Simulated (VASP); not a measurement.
# BaTiO3 (P4mm) in VASP: single point with PBE

Aim: the single point of BaTiO3 with PBE.

Program: VASP 6.6.1. These are calculated values, not measurements. Logs are shortened: lines on timing, memory, paths and dates and some standing lists are left out, and cuts for length are marked.

## Step 1: The cell of the first run

It takes space group P4mm (No. 99, tetragonal). The conventional cell has a = 4.052 Å, b = 4.052 Å, c = 4.071 Å, α = 90.00°, β = 90.00°, γ = 90.00°. Within 3.7 Å of Ba (site symmetry 4mm) lie 12 O at 2.82 to 2.92 Å and 8 Ti at 3.49 to 3.54 Å. Ti (site symmetry 4mm) has 6 O at 1.92 to 2.15 Å within 2.5 Å. Within 2.5 Å of O (site symmetry 4mm) lie 2 Ti at 1.92 to 2.15 Å. Within 2.7 Å of O (site symmetry 2mm) lie 2 Ti at 2.03 Å.

## Step 2: Single point, PBE

The input, INCAR:

```
PREC = Accurate
ENCUT = 1340
EDIFF = 1E-6
ISMEAR = 0
SIGMA = 0.01
LREAL = F
LASPH = T
NELM = 120
ALGO = Normal
ISIF = 2
LWAVE = F
LCHARG = F
GGA = PE
NBANDS = 28
GGA_COMPAT = F
```

The input, KPOINTS:

```
regular mesh
0
Gamma
  6 6 6
```

The input, POSCAR:

```
BaTiO3
1.0
    4.0524349834      0.0000000000      0.0000000000
    0.0000000000      4.0524349834      0.0000000000
    0.0000000000      0.0000000000      4.0708744845
Ba Ti O
1 1 3
Direct
    0.0000000000      0.0000000000      0.0000000000
    0.5000000000      0.5000000000      0.4900000000
    0.5000000000      0.5000000000      0.0190000000
    0.5000000000      0.0000000000      0.5170000000
    0.0000000000      0.5000000000      0.5170000000
```

Potentials or basis: VASP PAW PBE potentials, release 64 (Ba_sv, Ti_sv, O_h).

Command:

```console
> cat potpaw_PBE.64/Ba_sv/POTCAR potpaw_PBE.64/Ti_sv/POTCAR potpaw_PBE.64/O_h/POTCAR > POTCAR
> mpirun -np 1 vasp_std > vasp.out
```

OUTCAR:

```text
PREC = Accurate
   ENCUT = 1340
   EDIFF = 1E-6
   ISMEAR = 0
   LREAL = F
   LASPH = T
   NELM = 120
   ISIF = 2
   GGA = PE

 ion  position               nearest neighbor table
   1  0.000  0.000  0.000-   4 2.82   5 2.82   5 2.82   4 2.82   3 2.87   3 2.87   3 2.87   3 2.87
                             4 2.92   5 2.92   5 2.92   4 2.92   2 3.49   2 3.49   2 3.49   2 3.49
   2  0.500  0.500  0.490-   3 1.92   4 2.03   5 2.03   4 2.03   5 2.03   3 2.15   1 3.49   1 3.49
                             1 3.49   1 3.49   1 3.54   1 3.54   1 3.54   1 3.54
   3  0.500  0.500  0.019-   2 1.92   2 2.15   1 2.87   1 2.87   1 2.87   1 2.87
   4  0.500  0.000  0.517-   2 2.03   2 2.03   1 2.82   1 2.82   1 2.92   1 2.92
   5  0.000  0.500  0.517-   2 2.03   2 2.03   1 2.82   1 2.82   1 2.92   1 2.92

  LATTYP: Found a simple tetragonal cell.
 ALAT       =     4.0524349834
 C/A-ratio  =     1.0045502275

  Lattice vectors:

 A1 = (   4.0524349834,   0.0000000000,   0.0000000000)
 A2 = (   0.0000000000,   4.0524349834,   0.0000000000)
 A3 = (   0.0000000000,   0.0000000000,   4.0708744845)

Analysis of symmetry for initial positions (statically):
=====================================================================
 Subroutine PRICEL returns:
 Original cell was already a primitive cell.

 Routine SETGRP: Setting up the symmetry group for a
 simple tetragonal supercell.

 Subroutine GETGRP returns: Found  8 space group operations
 (whereof  8 operations were pure point group operations)
 out of a pool of 16 trial point group operations.

The static configuration has the point symmetry C_4v.

Analysis of symmetry for dynamics (positions and initial velocities):
=====================================================================
 Subroutine PRICEL returns:
 Original cell was already a primitive cell.

 Routine SETGRP: Setting up the symmetry group for a
 simple tetragonal supercell.

 Subroutine GETGRP returns: Found  8 space group operations
 (whereof  8 operations were pure point group operations)
 out of a pool of 16 trial point group operations.

The dynamic configuration has the point symmetry C_4v.

 Subroutine INISYM returns: Found  8 space group operations
 (whereof  8 operations are pure point group operations),
 and found     1 'primitive' translations

----------------------------------------------------------------------------------------

                                     Primitive cell

  volume of cell :      66.8528

  direct lattice vectors                    reciprocal lattice vectors
     4.052434983  0.000000000  0.000000000     0.246765217  0.000000000  0.000000000
     0.000000000  4.052434983  0.000000000     0.000000000  0.246765217  0.000000000
     0.000000000  0.000000000  4.070874485     0.000000000  0.000000000  0.245647466

  length of vectors
     4.052434983  4.052434983  4.070874485     0.246765217  0.246765217  0.245647466

  position of ions in fractional coordinates (direct lattice)
     0.000000000  0.000000000  0.000000000
     0.500000000  0.500000000  0.490000000
     0.500000000  0.500000000  0.019000000
     0.500000000  0.000000000  0.517000000
     0.000000000  0.500000000  0.517000000

  ion indices of the primitive-cell ions
   primitive index   ion index
                 1           1
                 2           2
                 3           3
                 4           4
                 5           5

----------------------------------------------------------------------------------------

 KPOINTS: regular mesh

Automatic generation of k-mesh.
 Grid dimensions read from file:
 generate k-points for:    6    6    6

 Generating k-lattice:

  Cartesian coordinates                     Fractional coordinates (reciprocal lattice)
     0.041127536  0.000000000  0.000000000     0.166666667  0.000000000  0.000000000
     0.000000000  0.041127536  0.000000000     0.000000000  0.166666667  0.000000000
     0.000000000  0.000000000  0.040941244     0.000000000  0.000000000  0.166666667

  Length of vectors
     0.041127536  0.041127536  0.040941244

  Shift w.r.t. Gamma in fractional coordinates (k-lattice)
     0.000000000  0.000000000  0.000000000

 Subroutine IBZKPT returns following result:
 ===========================================

 Found     40 irreducible k-points:

 Following reciprocal coordinates:
            Coordinates               Weight
  0.000000  0.000000  0.000000      1.000000
  0.166667  0.000000  0.000000      4.000000
  0.333333  0.000000  0.000000      4.000000
  0.500000  0.000000  0.000000      2.000000
  0.166667  0.166667  0.000000      4.000000
  0.333333  0.166667  0.000000      8.000000
[... 16 lines left out ...]
  0.333333  0.000000  0.333333      8.000000
  0.500000  0.000000  0.333333      4.000000
 [... further k-points ...]
   k-points           NKPTS =     40   k-points in BZ     NKDIM =     40   number of bands    NBANDS=     28
   number of dos      NEDOS =    301   number of ions     NIONS =      5
   total plane-waves  NPLWV = 115200
   dimension x,y,z NGX =    48 NGY =   48 NGZ =   50
   dimension x,y,z NGXF=    96 NGYF=   96 NGZF=  100
   ions per type =               1   1   3
   NGX,Y,Z   is equivalent  to a cutoff of  19.69, 19.69, 20.42 a.u.
   NGXF,Y,Z  is equivalent  to a cutoff of  39.38, 39.38, 40.84 a.u.
 SYSTEM =  unknown system
   PREC   = accura    normal or accurate (medium, high low for compatibility)
   ISTART =      0    job   : 0-new  1-cont  2-samecut
   ICHARG =      2    charge: 1-file 2-atom 10-const
   ISPIN  =      1    spin polarized calculation?
   LNONCOLLINEAR =      F non collinear calculations
   LSORBIT =      F    spin-orbit coupling
   LASPH  =      T    aspherical Exc in radial PAW
   ENCUT  = 1340.0 eV  98.49 Ry    9.92 a.u.  12.10 12.10 12.15*2*pi/ulx,y,z
   NELM   =    120;   NELMIN=  2; NELMDL= -5     # of ELM steps
   EDIFF  = 0.1E-05   stopping-criterion for ELM
   LREAL  =      F    real-space projection
   EDIFFG = 0.1E-04   stopping-criterion for IOM
   NSW    =      0    number of steps for IOM
   IBRION =     -1    ionic relax: 0-MD 1-quasi-New 2-CG
   NFREE  =      0    steps in history (QN), initial steepest desc. (CG)
   ISIF   =      2    stress and relaxation
   ISYM   =      2    0-nonsym 1-usesym 2-fastsym
   POTIM  = 0.5000    time-step for ionic-motion
   TEBEG  =    0.0;   TEEND  =   0.0 temperature during run
   PSTRESS=    0.0 pullay stress
   NELECT =      40.0000    total number of electrons
   NUPDOWN=      -1.0000    fix difference up-down
   EMIN   =  10.00;   EMAX   =-10.00  energy-range for DOS
   EFERMI =   0.00;   METHOD = LEGACY
   ISMEAR =     0;   SIGMA  =   0.01  broadening in eV -4-tet -1-fermi 0-gaus
   EFERMI_NEDOS =   21; number of points for ismear=-14 and -15
   IALGO  =     38    algorithm
   IMIX   =      4    mixing-type and parameters
     AMIX     =   0.40;   BMIX     =  1.00
     AMIX_MAG =   1.60;   BMIX_MAG =  1.00
  volume/ion in A,a.u.               =      13.37        90.23
  Fermi-wavevector in a.u.,A,eV,Ry     =   1.379500  2.606876 25.892144  1.903019
  Thomas-Fermi vector in A             =   2.504463
   LORBIT       =      0    0 simple, 1 ext, 2 COOP (PROOUT), +10 PAW based schemes
   GGA     = PE    functional components
   LHFCALC =     F    Hartree Fock is set to
   AEXX    =    0.0000 exact exchange contribution
   IVDW    =     0    specifies the selected vdW correction
   LEPSILON=     F    determine dielectric tensor
   LRPA    =     F    only Hartree local field effects (RPA)
 non-spin polarized calculation
 Gauss-broadening in eV      SIGMA  =   0.01
  energy-cutoff  :     1340.00
  volume of cell :       66.85
 maximum number of plane-waves:      7480
   NGX = 25   NGY = 25   NGZ = 25

 number of electron      39.9999998 magnetization

 Free energy of the ion-electron system (eV)
  ---------------------------------------------------
  ext. energy  EPLUGINS =         0.00000000
  ---------------------------------------------------
  free energy    TOTEN  =       -40.02563998 eV

  energy without entropy =      -40.02563998  energy(sigma->0) =      -40.02563998

 E-fermi :   3.9483     XC(G=0): -11.0401

 val. band max:        3.8917957321   @ k =   0.5000   0.5000   0.5000
 cond. band min:       5.5865127173   @ k =   0.0000   0.0000   0.0000
 fundamental gap:      1.6947169852
 Fermi energy:         3.9482697866

 k-point     1 :       0.0000    0.0000    0.0000
  band No.  band energies     occupation
      1     -52.8715      2.00000
      2     -29.0881      2.00000
      3     -29.0629      2.00000
      4     -29.0629      2.00000
      5     -21.0604      2.00000
      6     -12.9346      2.00000
[... 20 lines left out ...]
     27       8.8972      0.00000
     28      10.7795      0.00000

 k-point     2 :       0.1667    0.0000    0.0000
  band No.  band energies     occupation
      1     -52.8713      2.00000
      2     -29.0877      2.00000
      3     -29.0736      2.00000
      4     -29.0625      2.00000
      5     -21.0368      2.00000
      6     -12.9484      2.00000
[... 20 lines left out ...]
     27       9.3784      0.00000
     28      11.4179      0.00000

 k-point     3 :       0.3333    0.0000    0.0000
  band No.  band energies     occupation
      1     -52.8709      2.00000
      2     -29.0950      2.00000
      3     -29.0869      2.00000
      4     -29.0617      2.00000
      5     -20.9887      2.00000
      6     -13.0410      2.00000
[... 20 lines left out ...]
     27      10.5225      0.00000
     28      11.9703      0.00000

 k-point     4 :       0.5000    0.0000    0.0000
  band No.  band energies     occupation
      1     -52.8707      2.00000
      2     -29.1056      2.00000
      3     -29.0865      2.00000
      4     -29.0613      2.00000
      5     -20.9642      2.00000
      6     -13.1067      2.00000
[... 578 lines left out ...]
     27      11.0091      0.00000
     28      12.3149      0.00000

 k-point    23 :       0.3333    0.0000    0.3333
  band No.  band energies     occupation
      1     -52.8704      2.00000
      2     -29.1172      2.00000
      3     -29.0933      2.00000
      4     -29.0606      2.00000
      5     -20.9370      2.00000
      6     -12.7661      2.00000
[... 20 lines left out ...]
     27      12.0055      0.00000
     28      12.3155      0.00000

 k-point    24 :       0.5000    0.0000    0.3333
  band No.  band energies     occupation
      1     -52.8702      2.00000
      2     -29.1165      2.00000
      3     -29.1037      2.00000
      4     -29.0602      2.00000
      5     -20.9185      2.00000
      6     -12.7208      2.00000
[... 20 lines left out ...]
     27      11.7773      0.00000
     28      13.0410      0.00000

 [... further k-points ...]

------------------------ aborting loop because EDIFF is reached ----------------------------------------

  FORCE on cell =-STRESS in cart. coord.  units (eV):
  Direction    XX          YY          ZZ          XY          YZ          ZX
  --------------------------------------------------------------------------------------
  -------------------------------------------------------------------------------------
  Total       -1.1036573     -1.1036573     -0.7883321      0.0000000      0.0000000      0.0000000
  in kB      -26.4499578    -26.4499578    -18.8929592      0.0000000      0.0000000      0.0000000
  external PRESSURE =     -23.9309583 kB  Pullay stress =       0.0000000 kB

 VOLUME and BASIS-vectors are now :
 -----------------------------------------------------------------------------
  energy-cutoff  :     1340.00
  volume of cell :       66.85
      direct lattice vectors                 reciprocal lattice vectors
     4.052434983  0.000000000  0.000000000     0.246765217  0.000000000  0.000000000
     0.000000000  4.052434983  0.000000000     0.000000000  0.246765217  0.000000000
     0.000000000  0.000000000  4.070874485     0.000000000  0.000000000  0.245647466

 POSITION                                       TOTAL-FORCE (eV/Angst)
 -----------------------------------------------------------------------------------
      0.00000      0.00000      0.00000        -0.000000     -0.000000      0.039945
      2.02622      2.02622      1.99473         0.000000     -0.000000     -0.311892
      2.02622      2.02622      0.07735         0.000000      0.000000      0.520294
      2.02622      0.00000      2.10464         0.000000     -0.000000     -0.124173
      0.00000      2.02622      2.10464         0.000000      0.000000     -0.124173
 -----------------------------------------------------------------------------------
    total drift:                                0.000000      0.000000      0.000409

  FREE ENERGIE OF THE ION-ELECTRON SYSTEM (eV)
  ---------------------------------------------------
  free  energy   TOTEN  =       -40.0256399832 eV

  energy  without entropy=      -40.0256399832  energy(sigma->0) =      -40.02563998
```

Run time: 3.4 min. Hardware: 1 thread of Intel Xeon Platinum 8488C (Sapphire Rapids), shared host; peak memory 0.54 GiB.

What came out:

```
Free energy            : -40.0256 eV
Pressure               : -2.4 GPa
Largest force          : 0.520 eV/Å
Band gap on the k mesh : 1.69 eV (least direct gap 2.01 eV)
```

Forces on the atoms (eV/Å):
```
Ba   0.000  0.000  0.040
Ti   0.000  0.000 -0.312
O    0.000  0.000  0.520
O    0.000  0.000 -0.124
O    0.000  0.000 -0.124
```

Stress tensor (GPa, compression positive):
```
-2.64  0.00  0.00
 0.00 -2.64  0.00
 0.00  0.00 -1.89
```

Caveat: spin-orbit coupling is left out, which moves the levels of the heavy elements.
